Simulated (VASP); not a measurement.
# SnSe in VASP: single point with r2SCAN

Aim: the single point of SnSe with r2SCAN.

Program: VASP 6.6.1. These are calculated values, not measurements. Logs are shortened: lines on timing, memory, paths and dates and some standing lists are left out, and cuts for length are marked.

## 1. The cell of the first run

The cell holds a slab with vacuum, 4 atoms: a = 4.414 Å, b = 4.414 Å, c = 11.320 Å, α = 90.00°, β = 90.00°, γ = 90.00°.

## 2. Single point, r2SCAN (strain +0.030 along x and y, +0.030 along z)

Input file POSCAR:

```
SnSe
1.0
    4.4138872417      0.0000000000      0.0000000000
    0.0000000000      4.4138872417      0.0000000000
    0.0000000000      0.0000000000     11.3204128939
Sn Se
2 2
Direct
    0.5000000000      0.0000000000      0.3722291100
    0.0000000000      0.5000000000      0.6277708900
    0.5000000000      0.0000000000      0.6160394900
    0.0000000000      0.5000000000      0.3839605100
```

Input file INCAR.step1:

```
SYSTEM = SnSe
PREC     = Accurate       ! precision mode
ENCUT    = 520            ! plane-wave cutoff, eV
ISMEAR   = 0              ! smearing method
SIGMA    = 0.05           ! smearing width, eV
LREAL    = .FALSE.        ! projectors in reciprocal space
LASPH    = .TRUE.         ! aspherical terms in the spheres
NELM     = 80             ! most SCF steps
NBANDS   = 28             ! bands
GGA      = PE             ! functional
ALGO     = Normal         ! electronic algorithm
EDIFF    = 1E-4           ! SCF threshold, eV
LWAVE    = .TRUE.         ! write WAVECAR
LCHARG   = .FALSE.        ! write CHGCAR
```

Input file INCAR.step2:

```
SYSTEM = SnSe
PREC     = Accurate       ! precision mode
ENCUT    = 520            ! plane-wave cutoff, eV
EDIFF    = 1E-6           ! SCF threshold, eV
ISMEAR   = 0              ! smearing method
SIGMA    = 0.05           ! smearing width, eV
LREAL    = .FALSE.        ! projectors in reciprocal space
LASPH    = .TRUE.         ! aspherical terms in the spheres
NELM     = 80             ! most SCF steps
ALGO     = Normal         ! electronic algorithm
ISIF     = 2              ! what is computed and relaxed
LWAVE    = .FALSE.        ! write WAVECAR
LCHARG   = .FALSE.        ! write CHGCAR
METAGGA  = R2SCAN         ! meta-GGA
LMIXTAU  = .TRUE.       
NBANDS   = 28             ! bands
ISTART   = 1
```

Input file KPOINTS:

```
Automatic mesh
0
G
  6 6 4
  0 0 0
```

Potentials or basis: VASP PAW PBE potentials, release 64 (Sn_d, Se).

The run is started by

```bash
cat potpaw_PBE.64/Sn_d/POTCAR potpaw_PBE.64/Se/POTCAR > POTCAR
cp INCAR.step1 INCAR
mpirun -np 1 vasp_std > vasp.out
cp INCAR.step2 INCAR
mpirun -np 1 vasp_std > vasp.out
```

OUTCAR:

```text
SYSTEM = SnSe
   PREC = Accurate
   ENCUT = 520
   EDIFF = 1E-6
   ISMEAR = 0
   LREAL = .FALSE.
   LASPH = .TRUE.
   NELM = 80
   ISIF = 2
   METAGGA = R2SCAN
   ISTART = 1

 ion  position               nearest neighbor table
   1  0.500  0.000  0.372-   3 2.76   4 3.12   4 3.12   4 3.12   4 3.12
   2  0.000  0.500  0.628-   4 2.76   3 3.12   3 3.12   3 3.12   3 3.12
   3  0.500  0.000  0.616-   1 2.76   2 3.12   2 3.12   2 3.12   2 3.12
   4  0.000  0.500  0.384-   2 2.76   1 3.12   1 3.12   1 3.12   1 3.12

  LATTYP: Found a simple tetragonal cell.
 ALAT       =     4.4138872417
 C/A-ratio  =     2.5647263453

  Lattice vectors:

 A1 = (   4.4138872417,   0.0000000000,   0.0000000000)
 A2 = (   0.0000000000,   4.4138872417,   0.0000000000)
 A3 = (   0.0000000000,   0.0000000000,  11.3204128939)

Analysis of symmetry for initial positions (statically):
=====================================================================
 Subroutine PRICEL returns:
 Original cell was already a primitive cell.

 Routine SETGRP: Setting up the symmetry group for a
 simple tetragonal supercell.

 Subroutine GETGRP returns: Found 16 space group operations
 (whereof  8 operations were pure point group operations)
 out of a pool of 16 trial point group operations.

The static configuration has the point symmetry D_2d.
 The point group associated with its full space group is D_4h.

Analysis of symmetry for dynamics (positions and initial velocities):
=====================================================================
 Subroutine PRICEL returns:
 Original cell was already a primitive cell.

 Routine SETGRP: Setting up the symmetry group for a
 simple tetragonal supercell.

 Subroutine GETGRP returns: Found 16 space group operations
 (whereof  8 operations were pure point group operations)
 out of a pool of 16 trial point group operations.

The dynamic configuration has the point symmetry D_2d.
 The point group associated with its full space group is D_4h.

 Subroutine INISYM returns: Found 16 space group operations
 (whereof  8 operations are pure point group operations),
 and found     1 'primitive' translations

----------------------------------------------------------------------------------------

                                     Primitive cell

  volume of cell :     220.5488

  direct lattice vectors                    reciprocal lattice vectors
     4.413887242  0.000000000  0.000000000     0.226557668  0.000000000  0.000000000
     0.000000000  4.413887242  0.000000000     0.000000000  0.226557668  0.000000000
     0.000000000  0.000000000 11.320412894     0.000000000  0.000000000  0.088336001

  length of vectors
     4.413887242  4.413887242 11.320412894     0.226557668  0.226557668  0.088336001

  position of ions in fractional coordinates (direct lattice)
     0.500000000  0.000000000  0.372229110
     0.000000000  0.500000000  0.627770890
     0.500000000  0.000000000  0.616039490
     0.000000000  0.500000000  0.383960510

  ion indices of the primitive-cell ions
   primitive index   ion index
                 1           1
                 2           2
                 3           3
                 4           4

----------------------------------------------------------------------------------------

 KPOINTS: Automatic mesh

Automatic generation of k-mesh.
 Grid dimensions read from file:
 generate k-points for:    6    6    4

 Generating k-lattice:

  Cartesian coordinates                     Fractional coordinates (reciprocal lattice)
     0.037759611  0.000000000  0.000000000     0.166666667  0.000000000  0.000000000
     0.000000000  0.037759611  0.000000000     0.000000000  0.166666667  0.000000000
     0.000000000  0.000000000  0.022084000     0.000000000  0.000000000  0.250000000

  Length of vectors
     0.037759611  0.037759611  0.022084000

  Shift w.r.t. Gamma in fractional coordinates (k-lattice)
     0.000000000  0.000000000  0.000000000

 Subroutine IBZKPT returns following result:
 ===========================================

 Found     30 irreducible k-points:

 Following reciprocal coordinates:
            Coordinates               Weight
  0.000000  0.000000  0.000000      1.000000
  0.166667  0.000000  0.000000      4.000000
  0.333333  0.000000  0.000000      4.000000
  0.500000  0.000000  0.000000      2.000000
  0.166667  0.166667  0.000000      4.000000
  0.333333  0.166667  0.000000      8.000000
[... 16 lines left out ...]
  0.333333  0.000000  0.500000      4.000000
  0.500000  0.000000  0.500000      2.000000
 [... further k-points ...]
   k-points           NKPTS =     30   k-points in BZ     NKDIM =     30   number of bands    NBANDS=     28
   number of dos      NEDOS =    301   number of ions     NIONS =      4
   total plane-waves  NPLWV = 108864
   dimension x,y,z NGX =    36 NGY =   36 NGZ =   84
   dimension x,y,z NGXF=    72 NGYF=   72 NGZF=  168
   ions per type =               2   2
   NGX,Y,Z   is equivalent  to a cutoff of  13.56, 13.56, 12.34 a.u.
   NGXF,Y,Z  is equivalent  to a cutoff of  27.12, 27.12, 24.67 a.u.
 SYSTEM =  SnSe
   PREC   = accura    normal or accurate (medium, high low for compatibility)
   ISTART =      1    job   : 0-new  1-cont  2-samecut
   ICHARG =      0    charge: 1-file 2-atom 10-const
   ISPIN  =      1    spin polarized calculation?
   LNONCOLLINEAR =      F non collinear calculations
   LSORBIT =      F    spin-orbit coupling
   LASPH  =      T    aspherical Exc in radial PAW
   ENCUT  =  520.0 eV  38.22 Ry    6.18 a.u.   8.21  8.21 21.05*2*pi/ulx,y,z
   NELM   =     80;   NELMIN=  2; NELMDL=  0     # of ELM steps
   EDIFF  = 0.1E-05   stopping-criterion for ELM
   LREAL  =      F    real-space projection
   EDIFFG = 0.1E-04   stopping-criterion for IOM
   NSW    =      0    number of steps for IOM
   IBRION =     -1    ionic relax: 0-MD 1-quasi-New 2-CG
   NFREE  =      0    steps in history (QN), initial steepest desc. (CG)
   ISIF   =      2    stress and relaxation
   ISYM   =      2    0-nonsym 1-usesym 2-fastsym
   POTIM  = 0.5000    time-step for ionic-motion
   TEBEG  =    0.0;   TEEND  =   0.0 temperature during run
   PSTRESS=    0.0 pullay stress
   NELECT =      40.0000    total number of electrons
   NUPDOWN=      -1.0000    fix difference up-down
   EMIN   =  10.00;   EMAX   =-10.00  energy-range for DOS
   EFERMI =   0.00;   METHOD = LEGACY
   ISMEAR =     0;   SIGMA  =   0.05  broadening in eV -4-tet -1-fermi 0-gaus
   EFERMI_NEDOS =   21; number of points for ismear=-14 and -15
   IALGO  =     38    algorithm
   IMIX   =      4    mixing-type and parameters
     AMIX     =   0.40;   BMIX     =  1.00
     AMIX_MAG =   1.60;   BMIX_MAG =  1.00
  volume/ion in A,a.u.               =      55.14       372.08
  Fermi-wavevector in a.u.,A,eV,Ry     =   0.926673  1.751158 11.683638  0.858723
  Thomas-Fermi vector in A             =   2.052661
   LORBIT       =      0    0 simple, 1 ext, 2 COOP (PROOUT), +10 PAW based schemes
   METAGGA = R2SCAN    functional components
   LHFCALC =     F    Hartree Fock is set to
   AEXX    =    0.0000 exact exchange contribution
   IVDW    =     0    specifies the selected vdW correction
   LEPSILON=     F    determine dielectric tensor
   LRPA    =     F    only Hartree local field effects (RPA)
 non-spin polarized calculation
 Gauss-broadening in eV      SIGMA  =   0.05
  energy-cutoff  :      520.00
  volume of cell :      220.55
 maximum number of plane-waves:      5976
 NGX is ok and might be reduce to    36

 number of electron      39.9999982 magnetization

 Free energy of the ion-electron system (eV)
  ---------------------------------------------------
  ext. energy  EPLUGINS =         0.00000000
  ---------------------------------------------------
  free energy    TOTEN  =       -79.44845386 eV

  energy without entropy =      -79.44845386  energy(sigma->0) =      -79.44845386

 E-fermi :   0.0389     XC(G=0):  -5.9068

 val. band max:       -0.1884586019   @ k =   0.3333   0.0000   0.5000
 cond. band min:       1.6303480198   @ k =   0.5000   0.0000   0.0000
 fundamental gap:      1.8188066217
 Fermi energy:         0.0388877029

 k-point     1 :       0.0000    0.0000    0.0000
  band No.  band energies     occupation
      1     -21.8916      2.00000
      2     -21.8880      2.00000
      3     -21.8852      2.00000
      4     -21.8804      2.00000
      5     -21.8467      2.00000
      6     -21.8296      2.00000
[... 20 lines left out ...]
     27       5.5849      0.00000
     28       5.5849      0.00000

 k-point     2 :       0.1667    0.0000    0.0000
  band No.  band energies     occupation
      1     -21.8898      2.00000
      2     -21.8867      2.00000
      3     -21.8862      2.00000
      4     -21.8820      2.00000
      5     -21.8443      2.00000
      6     -21.8294      2.00000
[... 20 lines left out ...]
     27       5.3640      0.00000
     28       5.5402      0.00000

 k-point     3 :       0.3333    0.0000    0.0000
  band No.  band energies     occupation
      1     -21.8880      2.00000
      2     -21.8862      2.00000
      3     -21.8856      2.00000
      4     -21.8844      2.00000
      5     -21.8386      2.00000
      6     -21.8290      2.00000
[... 20 lines left out ...]
     27       5.3675      0.00000
     28       6.9365      0.00000

 k-point     4 :       0.5000    0.0000    0.0000
  band No.  band energies     occupation
      1     -21.8881      2.00000
      2     -21.8881      2.00000
      3     -21.8839      2.00000
      4     -21.8839      2.00000
      5     -21.8329      2.00000
      6     -21.8329      2.00000
[... 20 lines left out ...]
     27       6.1817      0.00000
     28       6.1817      0.00000

 k-point     5 :       0.1667    0.1667    0.0000
  band No.  band energies     occupation
      1     -21.8880      2.00000
      2     -21.8875      2.00000
      3     -21.8853      2.00000
      4     -21.8841      2.00000
      5     -21.8419      2.00000
      6     -21.8305      2.00000
[... 20 lines left out ...]
     27       5.2542      0.00000
     28       6.5344      0.00000

 k-point     6 :       0.3333    0.1667    0.0000
  band No.  band energies     occupation
      1     -21.8901      2.00000
      2     -21.8883      2.00000
      3     -21.8843      2.00000
      4     -21.8828      2.00000
      5     -21.8365      2.00000
      6     -21.8304      2.00000
[... 463 lines left out ...]
      5     -21.8467      2.00000
      6     -21.8296      2.00000
[... 20 lines left out ...]
     27       5.5854      0.00000
     28       5.5854      0.00000

 k-point    22 :       0.1667    0.0000    0.5000
  band No.  band energies     occupation
      1     -21.8898      2.00000
      2     -21.8867      2.00000
      3     -21.8862      2.00000
      4     -21.8820      2.00000
      5     -21.8443      2.00000
      6     -21.8294      2.00000
[... 20 lines left out ...]
     27       5.4249      0.00000
     28       5.5854      0.00000

 k-point    23 :       0.3333    0.0000    0.5000
  band No.  band energies     occupation
      1     -21.8880      2.00000
      2     -21.8862      2.00000
      3     -21.8856      2.00000
      4     -21.8844      2.00000
      5     -21.8386      2.00000
      6     -21.8290      2.00000
[... 20 lines left out ...]
     27       5.9373      0.00000
     28       6.6982      0.00000

 k-point    24 :       0.5000    0.0000    0.5000
  band No.  band energies     occupation
      1     -21.8881      2.00000
      2     -21.8881      2.00000
      3     -21.8839      2.00000
      4     -21.8839      2.00000
      5     -21.8329      2.00000
      6     -21.8329      2.00000
[... 20 lines left out ...]
     27       6.6444      0.00000
     28       6.6444      0.00000

 [... further k-points ...]

------------------------ aborting loop because EDIFF is reached ----------------------------------------

  FORCE on cell =-STRESS in cart. coord.  units (eV):
  Direction    XX          YY          ZZ          XY          YZ          ZX
  --------------------------------------------------------------------------------------
  -------------------------------------------------------------------------------------
  Total       -2.7996802     -2.7996802     -2.7431930      0.0000000      0.0000000      0.0000000
  in kB      -20.3382826    -20.3382826    -19.9279307      0.0000000      0.0000000      0.0000000
  external PRESSURE =     -20.2014986 kB  Pullay stress =       0.0000000 kB

 VOLUME and BASIS-vectors are now :
 -----------------------------------------------------------------------------
  energy-cutoff  :      520.00
  volume of cell :      220.55
      direct lattice vectors                 reciprocal lattice vectors
     4.413887242  0.000000000  0.000000000     0.226557668  0.000000000  0.000000000
     0.000000000  4.413887242  0.000000000     0.000000000  0.226557668  0.000000000
     0.000000000  0.000000000 11.320412894     0.000000000  0.000000000  0.088336001

 POSITION                                       TOTAL-FORCE (eV/Angst)
 -----------------------------------------------------------------------------------
      2.20694      0.00000      4.21379        -0.000000      0.000000      0.548846
      0.00000      2.20694      7.10663         0.000000      0.000000     -0.548846
      2.20694      0.00000      6.97382         0.000000      0.000000     -0.426642
      0.00000      2.20694      4.34659         0.000000      0.000000      0.426642
 -----------------------------------------------------------------------------------
    total drift:                                0.000000      0.000000      0.000000

  FREE ENERGIE OF THE ION-ELECTRON SYSTEM (eV)
  ---------------------------------------------------
  free  energy   TOTEN  =       -79.4484538563 eV

  energy  without entropy=      -79.4484538563  energy(sigma->0) =      -79.44845386
```

Run time: 6.1 min. Hardware: 1 thread of Intel Xeon Platinum 8559C (Emerald Rapids), shared host; peak memory 0.46 GiB.

Results:

```yaml
Free_energy: -79.4485 eV
Largest_force: 0.549 eV/Å
Band_gap_on_the_k_mesh: 1.82 eV (least direct gap 1.85 eV)
```

Forces on the atoms (eV/Å):
```
Sn   0.000  0.000  0.549
Sn   0.000  0.000 -0.549
Se   0.000  0.000 -0.427
Se   0.000  0.000  0.427
```

Caveat: the cell differs from its parent crystal (strain +0.030 along x and y, +0.030 along z); there is no dipole correction, which matters where the two faces differ; the PAW data sets were made with another functional, which shifts forces and pressure a little; spin-orbit coupling is left out, which moves the levels of the heavy elements.
